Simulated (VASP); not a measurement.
Here is a VASP 6.6.1 calculation.

The input INCAR:

```
SYSTEM = SrO
PREC = Accurate
ENCUT = 520
EDIFF = 1E-6
ISMEAR = -1
SIGMA = 0.06122561905347299
LREAL = .FALSE.
LASPH = .TRUE.
NELM = 100
ALGO = Normal
ISIF = 2
LWAVE = .FALSE.
LCHARG = .TRUE.
GGA = PE
LELF = .TRUE.
LVHAR = .TRUE.
NBANDS = 15
```

File KPOINTS:

```
regular mesh
0
G
  36 36 36
  0 0 0
```

File POSCAR:

```
SrO
1.0
    0.0000000000      2.6148307692      2.6148307692
    2.6148307692      0.0000000000      2.6148307692
    2.6148307692      2.6148307692      0.0000000000
Sr O
1 1
Direct
    0.0000000000      0.0000000000      0.0000000000
    0.5000000000      0.5000000000      0.5000000000
```

Potentials or basis: VASP PAW PBE potentials, release 64 (Sr_sv, O).

The run is started by

```console
$ cat potpaw_PBE.64/Sr_sv/POTCAR potpaw_PBE.64/O/POTCAR > POTCAR
$ mpirun -np 1 vasp_std > vasp.out
```

(1) Estimate the pressure.

(2) Estimate the band gap on the k mesh.

## Answers

(1) -1.2 GPa.

(2) 3.29 eV (least direct gap 3.41 eV).

Cost: the PBE single point behind this (2 atoms in its input) needed 8.4 min (wall time) on one MPI rank of Intel Xeon (Emerald Rapids). The host was shared, so the time is rough.
